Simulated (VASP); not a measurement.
# TaN (P6/mmm) in VASP: a series of runs

TaN is run at these levels: LDA+U; tasks: single point.

All numbers are computed with VASP 6.6.1; they aren't measurements. Logs are shortened: lines on timing, memory, paths and dates and some standing lists are left out, and cuts for length are marked.

### Step 1. The cell of the first run

It takes space group P6/mmm (No. 191, hexagonal). The conventional cell has a = 5.185 Å, b = 5.185 Å, c = 2.908 Å, α = 90.00°, β = 90.00°, γ = 120.00°. Ta (site symmetry 6/mmm) has 6 N at 2.59 Å and 14 Ta at 2.91 to 3.33 Å within 3.4 Å. Within 3.0 Å of Ta (site symmetry -6m2) lie 6 N at 2.09 Å and 5 Ta at 2.91 to 2.99 Å. N (site symmetry mmm) has 6 Ta at 2.09 to 2.59 Å and 6 N at 2.59 to 2.91 Å within 3.0 Å.

### Step 2. Single point, LDA+U, collinear spin, zero start

INCAR reads:

```
SYSTEM = TaN
PREC = Accurate
ENCUT = 700
EDIFF = 1E-6
ISMEAR = 0
SIGMA = 0.05
LREAL = .False.
LASPH = .True.
NELM = 200
ALGO = Normal
ISIF = 2
LWAVE = .False.
LCHARG = .False.
ISPIN = 2
MAGMOM = 0 0 0 0 0 0
LORBIT = 11
LMAXMIX = 4
LDAU = .True.
LDAUTYPE = 2
LDAUL = 2 -1
LDAUU = 4 0
LDAUJ = 0 0
LDAUPRINT = 1
NBANDS = 40
GGA_COMPAT = .False.
```

KPOINTS reads:

```
Automatic mesh
0
Gamma
  4 4 7
  0 0 0
```

POSCAR reads:

```
TaN
1.0
    5.1850002000      0.0000000000      0.0000000000
   -2.5925001000      4.4903418900      0.0000000000
    0.0000000000      0.0000000000      2.9080005300
Ta N
3 3
Direct
    0.0000000000      0.0000000000      0.0000000000
    0.3333333333      0.6666666667      0.5000000000
    0.6666666667      0.3333333333      0.5000000000
    0.5000000000      0.0000000000      0.0000000000
    0.5000000000      0.5000000000      0.0000000000
    0.0000000000      0.5000000000      0.0000000000
```

Potentials or basis: VASP PAW LDA potentials, release 64 (Ta_sv_GW, N).

Started as:

```
> cat potpaw_LDA.64/Ta_sv_GW/POTCAR potpaw_LDA.64/N/POTCAR > POTCAR
> mpirun -np 1 vasp_std > vasp.out
```

OUTCAR:

```text
SYSTEM = TaN
   PREC = Accurate
   ENCUT = 700
   EDIFF = 1E-6
   ISMEAR = 0
   LREAL = .False.
   LASPH = .True.
   NELM = 200
   ISIF = 2
   ISPIN = 2
   LORBIT = 11

 ion  position               nearest neighbor table
   1  0.000  0.000  0.000-
   2  0.333  0.667  0.500-   4 2.09   4 2.09   6 2.09   6 2.09   5 2.09   5 2.09   3 2.99   3 2.99
                             3 2.99
   3  0.667  0.333  0.500-   4 2.09   4 2.09   6 2.09   6 2.09   5 2.09   5 2.09   2 2.99   2 2.99
                             2 2.99
   4  0.500  0.000  0.000-   2 2.09   3 2.09   2 2.09   3 2.09
   5  0.500  0.500  0.000-   2 2.09   3 2.09   2 2.09   3 2.09
   6  0.000  0.500  0.000-   2 2.09   3 2.09   2 2.09   3 2.09

  LATTYP: Found a hexagonal cell.
 ALAT       =     5.1850002000
 C/A-ratio  =     0.5608486823

  Lattice vectors:

 A1 = (   5.1850002000,   0.0000000000,   0.0000000000)
 A2 = (  -2.5925001000,   4.4903418900,   0.0000000000)
 A3 = (   0.0000000000,   0.0000000000,   2.9080005300)

Analysis of symmetry for initial positions (statically):
=====================================================================
 Subroutine PRICEL returns:
 Original cell was already a primitive cell.

 Routine SETGRP: Setting up the symmetry group for a
 hexagonal supercell.

 Subroutine GETGRP returns: Found 24 space group operations
 (whereof 24 operations were pure point group operations)
 out of a pool of 24 trial point group operations.

The static configuration has the point symmetry D_6h.

Analysis of symmetry for dynamics (positions and initial velocities):
=====================================================================
 Subroutine PRICEL returns:
 Original cell was already a primitive cell.

 Routine SETGRP: Setting up the symmetry group for a
 hexagonal supercell.

 Subroutine GETGRP returns: Found 24 space group operations
 (whereof 24 operations were pure point group operations)
 out of a pool of 24 trial point group operations.

The dynamic configuration has the point symmetry D_6h.

Analysis of structural, dynamic, and magnetic symmetry:
=====================================================================
 Subroutine PRICEL returns:
 Original cell was already a primitive cell.

 Routine SETGRP: Setting up the symmetry group for a
 hexagonal supercell.

 Subroutine GETGRP returns: Found 24 space group operations
 (whereof 24 operations were pure point group operations)
 out of a pool of 24 trial point group operations.

The overall configuration has the point symmetry D_6h.

 Subroutine INISYM returns: Found 24 space group operations
 (whereof 24 operations are pure point group operations),
 and found     1 'primitive' translations

----------------------------------------------------------------------------------------

                                     Primitive cell

  volume of cell :      67.7053

  direct lattice vectors                    reciprocal lattice vectors
     5.185000200  0.000000000  0.000000000     0.192864023  0.111350096  0.000000000
    -2.592500100  4.490341890  0.000000000     0.000000000  0.222700192  0.000000000
     0.000000000  0.000000000  2.908000530     0.000000000  0.000000000  0.343878892

  length of vectors
     5.185000200  5.185000198  2.908000530     0.222700192  0.222700192  0.343878892

[... 89 lines left out ...]
   PSTRESS=    0.0 pullay stress
   NELECT =      54.0000    total number of electrons
   NUPDOWN=      -1.0000    fix difference up-down
   EMIN   =  10.00;   EMAX   =-10.00  energy-range for DOS
   EFERMI =   0.00;   METHOD = LEGACY
   ISMEAR =     0;   SIGMA  =   0.05  broadening in eV -4-tet -1-fermi 0-gaus
   EFERMI_NEDOS =   21; number of points for ismear=-14 and -15
   IALGO  =     38    algorithm
   IMIX   =      4    mixing-type and parameters
     AMIX     =   0.40;   BMIX     =  1.00
     AMIX_MAG =   1.60;   BMIX_MAG =  1.00
  volume/ion in A,a.u.               =      11.28        76.15
  Fermi-wavevector in a.u.,A,eV,Ry     =   1.518210  2.869001 31.360909  2.304962
  Thomas-Fermi vector in A             =   2.627361
   LORBIT       =     11    0 simple, 1 ext, 2 COOP (PROOUT), +10 PAW based schemes
 LDA+U is selected, type is set to LDAUTYPE =  2
   angular momentum for each species LDAUL =     2   -1
   U (eV)           for each species LDAUU =   4.0  0.0
   J (eV)           for each species LDAUJ =   0.0  0.0
   GGA     = CA    functional components
   LHFCALC =     F    Hartree Fock is set to
   AEXX    =    0.0000 exact exchange contribution
   IVDW    =     0    specifies the selected vdW correction
   LEPSILON=     F    determine dielectric tensor
   LRPA    =     F    only Hartree local field effects (RPA)
 spin polarized calculation
 Gauss-broadening in eV      SIGMA  =   0.05
  energy-cutoff  :      700.00
  volume of cell :       67.71
 maximum number of plane-waves:      2864
 NGX is ok and might be reduce to    48

 number of electron      54.0000000 magnetization       0.0001207

atom =   1  type =  1  l = 2

 onsite density matrix

spin component  1
[... 83 lines left out ...]
  o =  0.2072  v =  0.0000  0.0000  0.0000  0.0000  0.0000  1.0000  0.0000  0.0000  0.0000  0.0000      0.0000  0.0000  0.0000  0.0000  0.0000  0.0000  0.0000  0.0000  0.0000  0.0000
  o =  0.2072  v =  0.0000  0.0000  0.0000  0.0000  0.0000  0.0000 -0.0000  0.0000  0.0000  1.0000      0.0000  0.0000  0.0000  0.0000  0.0000  0.0000  0.0000  0.0000  0.0000  0.0000
  o =  0.2073  v =  1.0000  0.0000  0.0000  0.0000  0.0000  0.0000  0.0000  0.0000  0.0000  0.0000      0.0000  0.0000  0.0000  0.0000  0.0000  0.0000  0.0000  0.0000  0.0000  0.0000
  o =  0.2073  v =  0.0000  0.0000  0.0000 -0.0000  1.0000  0.0000  0.0000  0.0000  0.0000  0.0000      0.0000  0.0000  0.0000  0.0000  0.0000  0.0000  0.0000  0.0000  0.0000  0.0000
  o =  0.2344  v =  0.0000  1.0000 -0.0000 -0.0000 -0.0000  0.0000  0.0000  0.0000  0.0000  0.0000      0.0000  0.0000  0.0000  0.0000  0.0000  0.0000  0.0000  0.0000  0.0000  0.0000
  o =  0.2344  v =  0.0000 -0.0000  0.0000 -1.0000 -0.0000  0.0000  0.0000  0.0000  0.0000  0.0000      0.0000  0.0000  0.0000  0.0000  0.0000  0.0000  0.0000  0.0000  0.0000  0.0000
  o =  0.2344  v =  0.0000  0.0000  0.0000  0.0000  0.0000  0.0000  1.0000  0.0000 -0.0000  0.0000      0.0000  0.0000  0.0000  0.0000  0.0000  0.0000  0.0000  0.0000  0.0000  0.0000
  o =  0.2344  v =  0.0000  0.0000  0.0000  0.0000  0.0000  0.0000 -0.0000  0.0000 -1.0000  0.0000      0.0000  0.0000  0.0000  0.0000  0.0000  0.0000  0.0000  0.0000  0.0000  0.0000
  o =  0.2598  v =  0.0000  0.0000  0.0000  0.0000  0.0000  0.0000 -0.0000  1.0000  0.0000 -0.0000      0.0000  0.0000  0.0000  0.0000  0.0000  0.0000  0.0000  0.0000  0.0000  0.0000
  o =  0.2598  v =  0.0000  0.0000  1.0000  0.0000 -0.0000  0.0000  0.0000  0.0000  0.0000  0.0000      0.0000  0.0000  0.0000  0.0000  0.0000  0.0000  0.0000  0.0000  0.0000  0.0000

 number of electron      54.0000000 magnetization      -0.0000036

 Free energy of the ion-electron system (eV)
  ---------------------------------------------------
  ext. energy  EPLUGINS =         0.00000000
  ---------------------------------------------------
  free energy    TOTEN  =       -68.30432541 eV

  energy without entropy =      -68.30316389  energy(sigma->0) =      -68.30374465

 E-fermi :  12.4372     XC(G=0): -13.6769

 val. band max:       12.3882668377   @ k =   0.2500   0.0000   0.4286
 cond. band min:      12.6502284797   @ k =   0.0000   0.0000   0.2857
 fundamental gap:      0.2619616421
 Fermi energy:        12.4371601022

 spin component 1

 k-point     1 :       0.0000    0.0000    0.0000
  band No.  band energies     occupation
      1     -57.2540      1.00000
      2     -57.2044      1.00000
      3     -57.0740      1.00000
      4     -24.3348      1.00000
      5     -24.3348      1.00000
      6     -24.0059      1.00000
[... 661 lines left out ...]
     38      18.5299      0.00000
     39      19.4019      0.00000
 Fermi energy:        12.4371601022

 spin component 2

 k-point     1 :       0.0000    0.0000    0.0000
  band No.  band energies     occupation
      1     -57.2540      1.00000
      2     -57.2044      1.00000
      3     -57.0740      1.00000
      4     -24.3348      1.00000
      5     -24.3348      1.00000
      6     -24.0059      1.00000
[... 661 lines left out ...]
     38      18.5298      0.00000
     39      19.4019      0.00000
 [bands above 39 left out]

------------------------ aborting loop because EDIFF is reached ----------------------------------------

  FORCE on cell =-STRESS in cart. coord.  units (eV):
  Direction    XX          YY          ZZ          XY          YZ          ZX
  --------------------------------------------------------------------------------------
  -------------------------------------------------------------------------------------
  Total        3.3772754      3.3772754      4.1249753      0.0000000     -0.0000000     -0.0000000
  in kB       79.9197997     79.9197996     97.6133611      0.0000000     -0.0000000     -0.0000000
  external PRESSURE =      85.8176534 kB  Pullay stress =       0.0000000 kB

 VOLUME and BASIS-vectors are now :
 -----------------------------------------------------------------------------
  energy-cutoff  :      700.00
  volume of cell :       67.71
      direct lattice vectors                 reciprocal lattice vectors
     5.185000200  0.000000000  0.000000000     0.192864023  0.111350096  0.000000000
    -2.592500100  4.490341890  0.000000000     0.000000000  0.222700192  0.000000000
     0.000000000  0.000000000  2.908000530     0.000000000  0.000000000  0.343878892

 POSITION                                       TOTAL-FORCE (eV/Angst)
 -----------------------------------------------------------------------------------
      0.00000      0.00000      0.00000         0.000000      0.000000      0.000000
     -0.00000      2.99356      1.45400        -0.000000     -0.000000      0.000000
      2.59250      1.49678      1.45400         0.000000     -0.000000      0.000000
      2.59250      0.00000      0.00000         0.000000      0.000000      0.000000
      1.29625      2.24517      0.00000         0.000000      0.000000      0.000000
     -1.29625      2.24517      0.00000         0.000000      0.000000      0.000000
 -----------------------------------------------------------------------------------
    total drift:                               -0.000000      0.000000     -0.000000

  FREE ENERGIE OF THE ION-ELECTRON SYSTEM (eV)
  ---------------------------------------------------
  free  energy   TOTEN  =       -68.3043254123 eV

  energy  without entropy=      -68.3031638911  energy(sigma->0) =      -68.30374465

 total charge

# of ion       s       p       d       f       tot
--------------------------------------------------
    1        3.167   6.023   2.064   0.036  11.289
    2        3.213   6.089   2.237   0.194  11.734
    3        3.213   6.089   2.237   0.194  11.734
    4        1.236   2.555   0.000   0.000   3.791
    5        1.236   2.555   0.000   0.000   3.791
    6        1.236   2.555   0.000   0.000   3.791
--------------------------------------------------
tot         13.300  25.867   6.539   0.424  46.129

 magnetization (x)

# of ion       s       p       d       f       tot
--------------------------------------------------
    1        0.000  -0.000   0.000  -0.000   0.000
    2       -0.000  -0.000  -0.000   0.000  -0.000
    3       -0.000  -0.000  -0.000   0.000  -0.000
    4        0.000   0.000   0.000   0.000   0.000
    5        0.000   0.000   0.000   0.000   0.000
    6        0.000   0.000   0.000   0.000   0.000
--------------------------------------------------
tot         -0.000   0.000  -0.000   0.000  -0.000
```

Wall time 6.3 min (1 thread of AMD EPYC 7R43 (Zen 3), shared host); peak memory 0.24 GiB.

Results:

* Free energy: -68.3043 eV
* Pressure: 8.6 GPa
* Band gap on the k mesh: zero (filled and empty bands overlap)
* Net moment: 0.00 μB per cell
* Valence electrons inside the program's atomic spheres: Ta 11.29, 11.73 (each value once); N 3.79

Stress tensor (GPa, compression positive):
```
7.99 0.00 0.00
0.00 7.99 0.00
0.00 0.00 9.76
```

Eigenvalues of the final occupation matrices:
| site | spin | trace | eigenvalues |
| --- | --- | --- | --- |
| site 1 d | 1 | 1.05 | 0.15 0.15 0.24 0.24 0.26 |
| site 1 d | 2 | 1.05 | 0.15 0.15 0.24 0.24 0.26 |
| site 2 d | 1 | 1.14 | 0.21 0.21 0.23 0.23 0.26 |
| site 2 d | 2 | 1.14 | 0.21 0.21 0.23 0.23 0.26 |
| site 3 d | 1 | 1.14 | 0.21 0.21 0.23 0.23 0.26 |
| site 3 d | 2 | 1.14 | 0.21 0.21 0.23 0.23 0.26 |

Caveat: the cell stands under pressure; spin-orbit coupling is left out, which moves the levels of the heavy elements.

### Step 3. Single point, LDA+U, collinear spin

INCAR reads:

```
SYSTEM = TaN
ALGO = Normal
EDIFF = 1E-6
ENCUT = 700
GGA_COMPAT = .FALSE.
ISIF = 2
ISMEAR = 0
ISPIN = 2
LASPH = .TRUE.
LCHARG = .FALSE.
LDAU = .TRUE.
LDAUJ = 0 0
LDAUL = 2 -1
LDAUPRINT = 1
LDAUTYPE = 2
LDAUU = 4 0
LMAXMIX = 4
LORBIT = 11
LREAL = .FALSE.
LWAVE = .FALSE.
MAGMOM = 2 2 2 0 0 0
NBANDS = 40
NELM = 200
PREC = Accurate
SIGMA = 0.05
```

KPOINTS reads:

```
k-points
0
G
  4 4 7
  0 0 0
```

POSCAR is that of step 2.

Potentials or basis: VASP PAW LDA potentials, release 64 (Ta_sv_GW, N).

Started as:

```
> cat potpaw_LDA.64/Ta_sv_GW/POTCAR potpaw_LDA.64/N/POTCAR > POTCAR
> mpirun -np 1 vasp_std > vasp.out
```

It took 2.5 min on 1 thread of Intel Xeon 6975P-C (Granite Rapids), shared host; peak memory 0.29 GiB.

The run converged. Its results:

```yaml
Free_energy: -68.3043 eV
Pressure: 8.6 GPa
Band_gap_on_the_k_mesh: zero (filled and empty bands overlap)
Net_moment: 0.00 μB per cell
Valence_electrons_inside_the_program's_atomic_spheres: Ta 11.29, 11.73 (each value once); N 3.79
```

Stress tensor (GPa, compression positive):
```
8.00 0.00 0.00
0.00 8.00 0.00
0.00 0.00 9.76
```

Levels at points of the mesh, in eV from the Fermi level:
Spin up:
```
           k point  band 23  band 24  band 25  band 26  band 27  band 28  band 29  band 30  band 31  band 32
(0.00, 0.00, 0.00)    -3.13    -3.13    -2.72    -2.09    -1.10    -1.10     0.92     0.92     1.00     2.39
(0.50, 0.00, 0.00)    -4.74    -3.56    -3.04    -1.86    -0.66     1.44     1.96     2.05     2.37     2.45
```
Spin down:
| k point | band 25 | band 26 | band 27 | band 28 | band 29 | band 30 |
| --- | --- | --- | --- | --- | --- | --- |
| (0.00, 0.00, 0.00) | -2.72 | -2.09 | -1.10 | -1.10 | 0.92 | 0.92 |
| (0.50, 0.00, 0.00) | -3.04 | -1.86 | -0.66 | 1.44 | 1.96 | 2.05 |

Eigenvalues of the final occupation matrices:
| site | spin | trace | eigenvalues |
| --- | --- | --- | --- |
| site 1 d | 1 | 1.05 | 0.15 0.15 0.24 0.24 0.26 |
| site 1 d | 2 | 1.05 | 0.15 0.15 0.24 0.24 0.26 |
| site 2 d | 1 | 1.14 | 0.21 0.21 0.23 0.23 0.26 |
| site 2 d | 2 | 1.14 | 0.21 0.21 0.23 0.23 0.26 |
| site 3 d | 1 | 1.14 | 0.21 0.21 0.23 0.23 0.26 |
| site 3 d | 2 | 1.14 | 0.21 0.21 0.23 0.23 0.26 |

Caveat: the cell stands under pressure; spin-orbit coupling is left out, which moves the levels of the heavy elements.

The gap in the log of VASP goes by the Fermi energy; the results here count the filled bands.